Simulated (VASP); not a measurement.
# WS2 in VASP: notebook

The runs below take WS2 through single point, with HSE06.

Program: VASP 6.6.1. These are calculated values, not measurements. Logs are shortened: lines on timing, memory, paths and dates and some standing lists are left out, and cuts for length are marked.

## 1. The cell of the first run

The cell holds a slab with vacuum, 3 atoms: a = 3.117 Å, b = 3.165 Å, c = 30.833 Å, α = 90.00°, β = 90.00°, γ = 119.50°.

## 2. Single point, HSE06 (uniaxial x strain -2.0%)

Contents of POSCAR:

```
WS2
1.0
    3.1167048096      0.0000000000      0.0000000000
   -1.5583524048      2.7542301441      0.0000000000
    0.0000000000      0.0000000000     30.8325707176
W S
1 2
Direct
    0.3340434158      0.6680868316      0.2918991116
    0.6663116254      0.3326232509      0.3428275285
    0.6663116254      0.3326232509      0.2409706947
```

Contents of INCAR.step1:

```
PREC = Accurate
ENCUT = 520
EDIFF = 1E-5
ISMEAR = 0
SIGMA = 0.01
LREAL = F
LASPH = T
NELM = 80
ALGO = Normal
ISIF = 2
LWAVE = T
LCHARG = F
LDIPOL = T
IDIPOL = 3
DIPOL = 0.5 0.5 0.292
GGA = PE
NBANDS = 20
```

Contents of INCAR.step2:

```
PREC = Accurate
ENCUT = 520
EDIFF = 1E-6
ISMEAR = 0
SIGMA = 0.01
LREAL = F
LASPH = T
NELM = 80
ALGO = Normal
ISIF = 2
LWAVE = F
LCHARG = F
LDIPOL = T
IDIPOL = 3
DIPOL = 0.5 0.5 0.292
GGA = PE
LHFCALC = T
HFSCREEN = 0.2079
PRECFOCK = Normal
ISTART = 1
NBANDS = 20
```

Contents of KPOINTS:

```
regular mesh
0
Gamma
  6 6 1
```

Potentials or basis: VASP PAW PBE potentials, release 64 (W_sv, S).

Launch:

```bash
cat potpaw_PBE.64/W_sv/POTCAR potpaw_PBE.64/S/POTCAR > POTCAR
cp INCAR.step1 INCAR
mpirun -np 1 vasp_std > vasp.out
cp INCAR.step2 INCAR
mpirun -np 1 vasp_std > vasp.out
```

OUTCAR:

```text
PREC = Accurate
   ENCUT = 520
   EDIFF = 1E-6
   ISMEAR = 0
   LREAL = F
   LASPH = T
   NELM = 80
   ISIF = 2
   GGA = PE
   LHFCALC = T
   HFSCREEN = 0.2079
   PRECFOCK = Normal
   ISTART = 1

 ion  position               nearest neighbor table
   1  0.334  0.668  0.292-   2 2.40   3 2.40   2 2.40   3 2.40   2 2.41   3 2.41
   2  0.666  0.333  0.343-   1 2.40   1 2.40   1 2.41
   3  0.666  0.333  0.241-   1 2.40   1 2.40   1 2.41

  LATTYP: Found a base centered orthorhombic cell.
 ALAT       =     3.1167048096
 B/A-ratio  =     1.7673987832
 C/A-ratio  =     9.8926823685

  Lattice vectors:

 A1 = (   1.5583524048,  -2.7542301441,   0.0000000000)
 A2 = (   1.5583524048,   2.7542301441,   0.0000000000)
 A3 = (   0.0000000000,   0.0000000000,  30.8325707176)

Analysis of symmetry for initial positions (statically):
=====================================================================
 Subroutine PRICEL returns:
 Original cell was already a primitive cell.

 Routine SETGRP: Setting up the symmetry group for a
 base centered orthorhombic supercell.

 Subroutine GETGRP returns: Found  4 space group operations
 (whereof  2 operations were pure point group operations)
 out of a pool of  8 trial point group operations.

The static configuration has the point symmetry C_1h.
 The point group associated with its full space group is C_2v.

Analysis of symmetry for dynamics (positions and initial velocities):
=====================================================================
 Subroutine PRICEL returns:
 Original cell was already a primitive cell.

 Routine SETGRP: Setting up the symmetry group for a
 base centered orthorhombic supercell.

 Subroutine GETGRP returns: Found  4 space group operations
 (whereof  2 operations were pure point group operations)
 out of a pool of  8 trial point group operations.

The dynamic configuration has the point symmetry C_1h.
 The point group associated with its full space group is C_2v.

 Subroutine INISYM returns: Found  4 space group operations
 (whereof  2 operations are pure point group operations),
 and found     1 'primitive' translations

----------------------------------------------------------------------------------------

                                     Primitive cell

  volume of cell :     264.6706

  direct lattice vectors                    reciprocal lattice vectors
     3.116704810  0.000000000  0.000000000     0.320851688  0.181538932  0.000000000
    -1.558352405  2.754230144  0.000000000     0.000000000  0.363077865  0.000000000
     0.000000000  0.000000000 30.832570718     0.000000000  0.000000000  0.032433235

  length of vectors
     3.116704810  3.164529334 30.832570718     0.368649142  0.363077865  0.032433235

  position of ions in fractional coordinates (direct lattice)
     0.334043416  0.668086832  0.291899112
     0.666311625  0.332623251  0.342827529
     0.666311625  0.332623251  0.240970695

  ion indices of the primitive-cell ions
   primitive index   ion index
                 1           1
                 2           2
                 3           3

----------------------------------------------------------------------------------------

 KPOINTS: regular mesh

Automatic generation of k-mesh.
 Grid dimensions read from file:
 generate k-points for:    6    6    1

 Generating k-lattice:

  Cartesian coordinates                     Fractional coordinates (reciprocal lattice)
     0.053475281  0.030256489  0.000000000     0.166666667  0.000000000  0.000000000
     0.000000000  0.060512977  0.000000000     0.000000000  0.166666667  0.000000000
     0.000000000  0.000000000  0.032433235     0.000000000  0.000000000  1.000000000

  Length of vectors
     0.061441524  0.060512977  0.032433235

  Shift w.r.t. Gamma in fractional coordinates (k-lattice)
     0.000000000  0.000000000  0.000000000

 Subroutine IBZKPT returns following result:
 ===========================================

 Found     13 irreducible k-points:

 Following reciprocal coordinates:
            Coordinates               Weight
  0.000000  0.000000  0.000000      1.000000
  0.166667 -0.000000  0.000000      4.000000
  0.333333 -0.000000  0.000000      4.000000
  0.500000 -0.000000  0.000000      2.000000
  0.000000  0.166667  0.000000      2.000000
  0.166667  0.166667  0.000000      4.000000
  0.333333  0.166667  0.000000      4.000000
  0.500000  0.166667  0.000000      4.000000
 -0.333333  0.166667  0.000000      2.000000
  0.000000  0.333333  0.000000      2.000000
  0.166667  0.333333  0.000000      4.000000
  0.333333  0.333333  0.000000      2.000000
  0.000000  0.500000  0.000000      1.000000
   k-points           NKPTS =     13   k-points in BZ     NKDIM =     36   number of bands    NBANDS=     20
   number of dos      NEDOS =    301   number of ions     NIONS =      3
   total plane-waves  NPLWV = 138240
   dimension x,y,z NGX =    24 NGY =   24 NGZ =  240
   dimension x,y,z NGXF=    48 NGYF=   48 NGZF=  480
   ions per type =               1   2
   NGX,Y,Z   is equivalent  to a cutoff of  12.80, 12.61, 12.94 a.u.
   NGXF,Y,Z  is equivalent  to a cutoff of  25.60, 25.22, 25.88 a.u.
 SYSTEM =  unknown system
   PREC   = accura    normal or accurate (medium, high low for compatibility)
   ISTART =      1    job   : 0-new  1-cont  2-samecut
   ICHARG =      0    charge: 1-file 2-atom 10-const
   ISPIN  =      1    spin polarized calculation?
   LNONCOLLINEAR =      F non collinear calculations
   LSORBIT =      F    spin-orbit coupling
   LASPH  =      T    aspherical Exc in radial PAW
   ENCUT  =  520.0 eV  38.22 Ry    6.18 a.u.   5.80  5.88 57.33*2*pi/ulx,y,z
   NELM   =     80;   NELMIN=  2; NELMDL=  0     # of ELM steps
   EDIFF  = 0.1E-05   stopping-criterion for ELM
   LREAL  =      F    real-space projection
   EDIFFG = 0.1E-04   stopping-criterion for IOM
   NSW    =      0    number of steps for IOM
   IBRION =     -1    ionic relax: 0-MD 1-quasi-New 2-CG
   NFREE  =      0    steps in history (QN), initial steepest desc. (CG)
   ISIF   =      2    stress and relaxation
   ISYM   =      3    0-nonsym 1-usesym 2-fastsym
   POTIM  = 0.5000    time-step for ionic-motion
   TEBEG  =    0.0;   TEEND  =   0.0 temperature during run
   PSTRESS=    0.0 pullay stress
   NELECT =      26.0000    total number of electrons
   NUPDOWN=      -1.0000    fix difference up-down
   EMIN   =  10.00;   EMAX   =-10.00  energy-range for DOS
   EFERMI =   0.00;   METHOD = LEGACY
   ISMEAR =     0;   SIGMA  =   0.01  broadening in eV -4-tet -1-fermi 0-gaus
   EFERMI_NEDOS =   21; number of points for ismear=-14 and -15
   IALGO  =     38    algorithm
   IMIX   =      1    mixing-type and parameters
     AMIX     =   0.40;   BMIX     =  1.00
     AMIX_MAG =   1.60;   BMIX_MAG =  1.00
  volume/ion in A,a.u.               =      88.22       595.36
  Fermi-wavevector in a.u.,A,eV,Ry     =   0.755378  1.427457  7.763419  0.570595
  Thomas-Fermi vector in A             =   1.853258
   LORBIT       =      0    0 simple, 1 ext, 2 COOP (PROOUT), +10 PAW based schemes
   GGA     = PE    functional components
   LHFCALC =     T    Hartree Fock is set to
   PRECFOCK=normal    Normal, Fast or Accurate (Low or Medium for compatibility)
   ENCUT4O =  -1.0   cutoff for four orbital integrals eV
   NKREDX  =     1    reduce k-point grid by
   NKREDY  =     1    reduce k-point grid by
   NKREDZ  =     1    reduce k-point grid by
   AEXX    =    0.2500 exact exchange contribution
   HFSCREEN=    0.2079 screening length (either q_TF or 0.3 A-1)
   HFSCREENC=   0.2079 screening length for correlation (either q_TF or 0.3 A-1)
   ENCUTFOCK=  -1.0 apply spherical cutoff to Coloumb kernel
   IVDW    =     0    specifies the selected vdW correction
   LEPSILON=     F    determine dielectric tensor
   LRPA    =     F    only Hartree local field effects (RPA)
 non-spin polarized calculation
 Gauss-broadening in eV      SIGMA  =   0.01
  energy-cutoff  :      520.00
  volume of cell :      264.67
 maximum number of plane-waves:      7184
  NGX = 18; NGY = 18; NGZ =180

 number of electron      25.9999998 magnetization

 dipolmoment           0.000000      0.000000     -0.000000 electrons x Angstroem

 Free energy of the ion-electron system (eV)
  ---------------------------------------------------
  ext. energy  EPLUGINS =         0.00000000
  ---------------------------------------------------
  free energy    TOTEN  =       -28.11044935 eV

  energy without entropy =      -28.11044935  energy(sigma->0) =      -28.11044935

 E-fermi :  -3.3800     XC(G=0):  -2.0788

 val. band max:       -3.5335574039   @ k =   0.3333   0.3333   0.0000
 cond. band min:      -1.0841520381   @ k =   0.3333   0.3333   0.0000
 fundamental gap:      2.4494053658
 Fermi energy:        -3.3799866151

 k-point     1 :       0.0000    0.0000    0.0000
  band No.  band energies     occupation
      1     -81.5273      2.00000
      2     -44.3392      2.00000
      3     -44.1241      2.00000
      4     -44.0866      2.00000
      5     -20.0900      2.00000
      6     -18.2768      2.00000
[... 12 lines left out ...]
     19       2.3080      0.00000
     20       2.6155      0.00000

 k-point     2 :       0.1667   -0.0000    0.0000
  band No.  band energies     occupation
      1     -81.5207      2.00000
      2     -44.3176      2.00000
      3     -44.2176      2.00000
      4     -44.1414      2.00000
      5     -19.5781      2.00000
      6     -18.0853      2.00000
[... 12 lines left out ...]
     19       2.8789      0.00000
     20       3.2092      0.00000
[... 212 lines left out ...]
      3     -44.4119      2.00000
      4     -44.2434      2.00000
      5     -17.2644      2.00000
      6     -17.2167      2.00000
[... 12 lines left out ...]
     19       4.5141      0.00000
     20       6.6834      0.00000

 k-point    13 :       0.0000    0.5000    0.0000
  band No.  band energies     occupation
      1     -81.5036      2.00000
      2     -44.5664      2.00000
      3     -44.2576      2.00000
      4     -44.1855      2.00000
      5     -17.6916      2.00000
      6     -17.4746      2.00000
[... 12 lines left out ...]
     19       5.0713      0.00000
     20       5.3094      0.00000

------------------------ aborting loop because EDIFF is reached ----------------------------------------

 vacuum level on the upper side and lower side of the slab       (xc-potential included)         0.000         0.000

  FORCE on cell =-STRESS in cart. coord.  units (eV):
  Direction    XX          YY          ZZ          XY          YZ          ZX
  --------------------------------------------------------------------------------------
  -------------------------------------------------------------------------------------
  Total        0.7037479     -0.7431640     -0.8401799      0.0000000      0.0000000      0.0000000
  in kB        4.2601221     -4.4987268     -5.0860102      0.0000000      0.0000000      0.0000000
  external PRESSURE =      -1.7748716 kB  Pullay stress =       0.0000000 kB

 VOLUME and BASIS-vectors are now :
 -----------------------------------------------------------------------------
  energy-cutoff  :      520.00
  volume of cell :      264.67
      direct lattice vectors                 reciprocal lattice vectors
     3.116704810  0.000000000  0.000000000     0.320851688  0.181538932  0.000000000
    -1.558352405  2.754230144  0.000000000     0.000000000  0.363077865  0.000000000
     0.000000000  0.000000000 30.832570718     0.000000000  0.000000000  0.032433235

 POSITION                                       TOTAL-FORCE (eV/Angst)
 -----------------------------------------------------------------------------------
     -0.00000      1.84006      9.00000        -0.000000     -0.009733      0.000000
      1.55835      0.91612     10.57025         0.000000      0.004867     -0.256425
      1.55835      0.91612      7.42975         0.000000      0.004867      0.256425
 -----------------------------------------------------------------------------------
    total drift:                                0.000000      0.000016     -0.000002

  FREE ENERGIE OF THE ION-ELECTRON SYSTEM (eV)
  ---------------------------------------------------
  free  energy   TOTEN  =       -28.1104493482 eV

  energy  without entropy=      -28.1104493482  energy(sigma->0) =      -28.11044935

 vacuum level on the upper side and lower side of the slab         2.512         2.512
```

Run time: 71 min. Hardware: 1 thread of Intel Xeon Platinum 8175M at 2.50GHz (Skylake/Cascade Lake), shared host; peak memory 0.54 GiB.

What came out:

| Property | Result |
| --- | --- |
| Free energy | -28.1104 eV |
| Largest force | 0.256 eV/Å |
| Band gap on the k mesh | 2.45 eV |

Forces in eV/Å, atoms in the order of the input:
```
W    0.000 -0.010  0.000
S    0.000  0.005 -0.256
S    0.000  0.005  0.256
```

Caveat: the cell differs from its parent crystal (uniaxial x strain -2.0%); the PAW data sets were made with another functional, which shifts forces and pressure a little; spin-orbit coupling is left out, which moves the levels of the heavy elements.

## 3. Single point, HSE06 (uniaxial x strain +2.0%)

Contents of POSCAR:

```
WS2
1.0
    3.2439172508      0.0000000000      0.0000000000
   -1.6219586254      2.7542301441      0.0000000000
    0.0000000000      0.0000000000     30.8325707176
W S
1 2
Direct
    0.3326249740      0.6652499481      0.2918991116
    0.6670208463      0.3340416926      0.3421274711
    0.6670208463      0.3340416926      0.2416707521
```

Contents of INCAR.step1:

```
ALGO = Normal ; DIPOL = 0.5 0.5 0.292
EDIFF = 1E-5 ; ENCUT = 520
GGA = PE ; IDIPOL = 3
ISIF = 2 ; ISMEAR = 0
LASPH = T ; LCHARG = F
LDIPOL = T ; LREAL = F
LWAVE = T ; NBANDS = 20
NELM = 60 ; PREC = Accurate
SIGMA = 0.01
```

Contents of INCAR.step2:

```
ALGO = Normal ; DIPOL = 0.5 0.5 0.292
EDIFF = 1E-6 ; ENCUT = 520
GGA = PE ; HFSCREEN = 0.2079
IDIPOL = 3 ; ISIF = 2
ISMEAR = 0 ; ISTART = 1
LASPH = T ; LCHARG = F
LDIPOL = T ; LHFCALC = T
LREAL = F ; LWAVE = F
NBANDS = 20 ; NELM = 60
PREC = Accurate ; PRECFOCK = Normal
SIGMA = 0.01
```

Contents of KPOINTS:

```
k-points
0
Gamma
  6 6 1
```

Potentials or basis: VASP PAW PBE potentials, release 64 (W_sv, S).

Launch:

```bash
cat potpaw_PBE.64/W_sv/POTCAR potpaw_PBE.64/S/POTCAR > POTCAR
cp INCAR.step1 INCAR
mpirun -np 1 vasp_std > vasp.out
cp INCAR.step2 INCAR
mpirun -np 1 vasp_std > vasp.out
```

Wall time 48 min (1 thread of Intel Xeon Platinum 8488C (Sapphire Rapids), shared host); peak memory 0.57 GiB.

Results (log left out):

- Free energy: -28.0798 eV
- Largest force: 0.247 eV/Å
- Band gap on the k mesh: 2.05 eV (least direct gap 2.14 eV)

Forces on the atoms (eV/Å):
```
W    0.000  0.010  0.000
S    0.000 -0.005 -0.247
S    0.000 -0.005  0.247
```

Levels at points of the mesh, in eV from the valence-band top:
```tsv
k point	band 10	band 11	band 12	band 13	band 14	band 15	band 16	band 17
(0.00, 0.00, 0.00)	-2.42	-2.12	-1.98	0.00	3.40	3.53	3.54	3.76
(0.50, 0.00, 0.00)	-3.94	-2.52	-1.67	-1.21	3.28	3.84	4.83	5.59
(0.00, 0.50, 0.00)	-4.17	-2.45	-1.88	-1.10	3.34	3.84	4.75	5.52
```

Caveat: the cell differs from its parent crystal (uniaxial x strain +2.0%); the PAW data sets were made with another functional, which shifts forces and pressure a little; spin-orbit coupling is left out, which moves the levels of the heavy elements.

## 4. Single point, HSE06 (uniaxial x strain +4.0%)

Contents of POSCAR:

```
WS2
1.0
    3.3075234714      0.0000000000      0.0000000000
   -1.6537617357      2.7542301441      0.0000000000
    0.0000000000      0.0000000000     30.8325707176
W S
1 2
Direct
    0.3319541934      0.6639083868      0.2918991116
    0.6673562366      0.3347124732      0.3417908065
    0.6673562366      0.3347124732      0.2420074167
```

Contents of INCAR.step1:

```
SYSTEM = WS2
  PREC = Accurate
  ENCUT = 520
  EDIFF = 1E-5
  ISMEAR = 0
  SIGMA = 0.01
  LREAL = .FALSE.
  LASPH = .TRUE.
  NELM = 60
  ALGO = Normal
  ISIF = 2
  LWAVE = .TRUE.
  LCHARG = .FALSE.
  LDIPOL = .TRUE.
  IDIPOL = 3
  DIPOL = 0.5 0.5 0.292
  GGA = PE
  NBANDS = 20
```

Contents of INCAR.step2:

```
SYSTEM = WS2
  PREC = Accurate
  ENCUT = 520
  EDIFF = 1E-6
  ISMEAR = 0
  SIGMA = 0.01
  LREAL = .FALSE.
  LASPH = .TRUE.
  NELM = 60
  ALGO = Normal
  ISIF = 2
  LWAVE = .FALSE.
  LCHARG = .FALSE.
  LDIPOL = .TRUE.
  IDIPOL = 3
  DIPOL = 0.5 0.5 0.292
  GGA = PE
  LHFCALC = .TRUE.
  HFSCREEN = 0.2079
  PRECFOCK = Normal
  ISTART = 1
  NBANDS = 20
```

Contents of KPOINTS:

```
Automatic mesh
0
G
  6 6 1
  0 0 0
```

Launch:

```bash
cat potpaw_PBE.64/W_sv/POTCAR potpaw_PBE.64/S/POTCAR > POTCAR
cp INCAR.step1 INCAR
mpirun -np 1 vasp_std > vasp.out
cp INCAR.step2 INCAR
mpirun -np 1 vasp_std > vasp.out
```

Run time: 70 min. Hardware: 1 thread of Intel Xeon Platinum 8259CL at 2.50GHz (Skylake/Cascade Lake), shared host; peak memory 0.59 GiB.

It converged, with:

```
Free energy            : -28.0182 eV
Largest force          : 0.245 eV/Å
Band gap on the k mesh : 1.79 eV (least direct gap 2.00 eV)
```

Forces in eV/Å, atoms in the order of the input:
```
W    0.000  0.014  0.000
S    0.000 -0.007 -0.245
S    0.000 -0.007  0.245
```

Levels at points of the mesh, in eV from the valence-band top:
```csv
k point,band 10,band 11,band 12,band 13,band 14,band 15,band 16,band 17
"(0.00, 0.00, 0.00)",-2.43,-2.36,-2.09,0.00,3.16,3.29,3.40,3.70
"(0.50, 0.00, 0.00)",-3.99,-2.55,-1.81,-1.30,2.96,3.63,4.71,5.44
"(0.00, 0.50, 0.00)",-4.42,-2.41,-2.20,-1.11,3.12,3.62,4.57,5.33
```

Caveat: the cell differs from its parent crystal (uniaxial x strain +4.0%); the PAW data sets were made with another functional, which shifts forces and pressure a little; spin-orbit coupling is left out, which moves the levels of the heavy elements.

## 5. Overview

```tsv
cell	gap on the mesh (eV)	largest force (eV/Å)
a = 3.117, b = 3.165, c = 30.833 Å, angles 90.0, 90.0, 119.5°, 3 atoms, uniaxial x strain -2.0%	2.45	0.26
a = 3.244, b = 3.196, c = 30.833 Å, angles 90.0, 90.0, 120.5°, 3 atoms, uniaxial x strain +2.0%	2.05	0.25
a = 3.308, b = 3.213, c = 30.833 Å, angles 90.0, 90.0, 121.0°, 3 atoms, uniaxial x strain +4.0%	1.79	0.24
```

Alike in all rows: task single point; level HSE06; potentials or basis VASP PAW PBE potentials, release 64 (W_sv, S); no spin polarisation; k mesh 6 × 6 × 1; cutoff (eV) 520; smearing gaussian 0.01 eV.

Caveats: the PAW data sets were made with another functional, which shifts forces and pressure a little; spin-orbit coupling is left out, which moves the levels of the heavy elements.

Absolute energies hang on the potentials; compare differences alone.
